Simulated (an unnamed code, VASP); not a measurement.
## C: VASP beside the unnamed code

Contents of INCAR:

```
SYSTEM = C
ALGO = Fast
EDIFF = 1E-6
ENCUT = 520
GGA = PE
ISIF = 2
ISMEAR = 0
IVDW = 12
LASPH = .True.
LCHARG = .False.
LREAL = .False.
LWAVE = .False.
NBANDS = 11
NELM = 100
PREC = Accurate
SIGMA = 0.15
```

The input KPOINTS:

```
k-points
0
Gamma
  30 30 18
  0 0 0
```

POSCAR

```
C
1.0
    2.4647381352     -0.0246473814      0.0000000000
   -1.2537143260      2.1468495294      0.0000000000
    0.0000000000      0.0000000000      3.5674263381
C
2
Direct
    0.3333333333      0.6666666667      0.0000000000
    0.6666666667      0.3333333333      0.0000000000
```

Input for the unnamed code:

```yaml
crystal:
  lattice:
    - [2.4647381352, -0.0246473814, 0.0]
    - [-1.253714326, 2.1468495294, 0.0]
    - [0.0, 0.0, 3.5674263381]
  atoms:
    - { symbol: C, position: [0.3333333333, 0.6666666667, 0.0] }
    - { symbol: C, position: [0.6666666667, 0.3333333333, 0.0] }
basis:
  ecutwfc: 420
kpoints:
  mp_grid: { grid: [30, 30, 18] }
hamiltonian:
  xc: pbe
  dispersion: d3bj
scf:
  occupations: { method: gaussian, width: 0.15 }
output:
  forces: true
  stress: true
  eigenvalues: true
```

Change from the starting cell: strain -0.0200 x Voigt [0, 0, 0, 0, 0, 1], atoms carried along.

Alike in both runs: task single point; functional PBE; dispersion D3(BJ); k mesh 30 × 30 × 18; occupations gaussian, width 0.15 eV; no spin polarisation.

|  | VASP | unnamed code |
| --- | --- | --- |
| version | VASP 6.6.1 | unnamed code |
| potentials or method | VASP PAW PBE potentials, release 64 (C) | scalar-relativistic, plane waves, PAW |
| plane-wave cutoff (eV) | 520 | 420 |
| valence electrons in the cell | 8 | 8 |

|  | VASP | unnamed code | unnamed code less VASP |
| --- | --- | --- | --- |
| gap on the k mesh at the Fermi level (eV) | none | none | - |
| pressure (GPa) | 0.6 | 0.1 | -0.42 |
| traceless stress, the component that is largest in VASP (GPa) | 8.65 | 8.63 | -0.025 |
| rms of the force components (eV/Å) | 0.132 | 0.130 | -0.0023 |

Atom by atom the forces differ by 0.002 eV/Å (rms over components). A gap of «none» marks a metal or a gap that the smearing closes.

How long it took:

|  | VASP | unnamed code |
| --- | --- | --- |
| wall time | not given | 62 s |
| run on | 1 core | 1 thread |
| processor | virtual AMD Turin | Arm Neoverse V1 |
| launch command | `mpirun -np 1 vasp_std > vasp.out` | `dft run input.yaml --threads 1 --pin off --max-ram 2560MiB --backend cpu --events-out ev --progress --plain --runs-dir out` |

Each time is that of a single run on a host shared with other jobs, which can slow it. A time includes anything else that the run computed. The unnamed code was a development build. These times show the scale of the cost.
